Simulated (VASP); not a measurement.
Wanted: the native input for a VASP 6.6.1 run.

```
Task                   : single point
Functional             : PBE
Potentials or basis    : VASP PAW PBE potentials, release 64 (O)
Cutoff                 : 520 eV
k mesh                 : 10 × 10 × 10
Occupations            : gaussian, width 0.1 eV
Spin                   : no spin polarisation
Dipole correction      : no
Further INCAR settings : ALGO = Normal; EDIFF = 1e-06; NBANDS = 9
```

The structure of O lies in POSCAR:

```
O
1.0
    0.0000000000      2.4080000000      2.4080000000
    2.4080000000      0.0000000000      2.4080000000
    2.4080000000      2.4080000000      0.0000000000
O
1
Direct
    0.2500000000      0.2500000000      0.2500000000
```

These files were run (other wordings do the same):

INCAR

```
SYSTEM = O
PREC = Accurate
ENCUT = 520
EDIFF = 1E-6
ISMEAR = 0
SIGMA = 0.1
LREAL = .FALSE.
LASPH = .TRUE.
NELM = 120
ALGO = Normal
ISIF = 2
LWAVE = .FALSE.
LCHARG = .TRUE.
GGA = PE
LELF = .TRUE.
LVHAR = .TRUE.
NBANDS = 9
GGA_COMPAT = .FALSE.
```

KPOINTS

```
regular mesh
0
G
  10 10 10
  0 0 0
```

Potentials or basis: VASP PAW PBE potentials, release 64 (O).

The run is started by

```console
$ cat potpaw_PBE.64/O/POTCAR > POTCAR
$ mpirun -np 1 vasp_std > vasp.out
```

It gave:

| Property | Result |
| --- | --- |
| Pressure | -5.9 GPa |
| Band gap on the k mesh | zero (band 3 reaches -6.21 eV, above the bottom of band 4 at -6.58 eV) |

Run time: 34 s on 1 thread of Intel Xeon 8259CL, on a shared host, peak memory 0.15 GiB.
